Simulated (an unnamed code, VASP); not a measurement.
# TePb in VASP and in the unnamed code

```xyz
2
Lattice="0.0000 3.2679 3.2679 3.2679 0.0000 3.2679 3.2679 3.2679 0.0000" Properties=species:S:1:pos:R:3 pbc="T T T"
Te    3.2679    3.2679    3.2679
Pb    0.0000    0.0000    0.0000
```

Alike in both runs: task single point; functional PBE-based global hybrid with 15 % exact exchange with a share of 0.15 of exact exchange; k mesh 4 × 4 × 4; no spin polarisation.

|  | VASP | unnamed code |
| --- | --- | --- |
| version | VASP 6.6.1 | unnamed code |
| potentials or method | VASP PAW PBE potentials, release 64 (Te, Pb_d) | plane waves |
| plane-wave cutoff (eV) | 520 | 420 |
| occupations | gaussian, width 0.01 eV | fixed |
| valence electrons in the cell | 20 | 30 |

```csv
,VASP,unnamed code,unnamed code less VASP
gap on the k mesh at the Fermi level (eV),1.40,1.38,-0.018
pressure (GPa),-0.1,0.0,+0.18
```

VASP's potentials were made for PBE, not for PBE-based global hybrid with 15 % exact exchange. VASP's potentials hold 20 valence electrons a cell and the unnamed code's 30, so a difference there can come from the potentials and not from the codes. The unnamed code's warnings: stress exchange threshold loose, stress scf threshold loose.

Spin-orbit coupling is off throughout.

Cost of the runs:

- unnamed code: 12 s of wall time on 4 threads of an Arm Neoverse N1, started by `dft run input.yaml --threads 4 --pin off --max-ram 3686MiB --backend cpu --events-out ev --progress --plain --runs-dir out`.

Each time is that of a single run on a host shared with other jobs, which can slow it. A run may also have computed things that aren't shown. The unnamed code was a development build. These times show the scale of the cost.
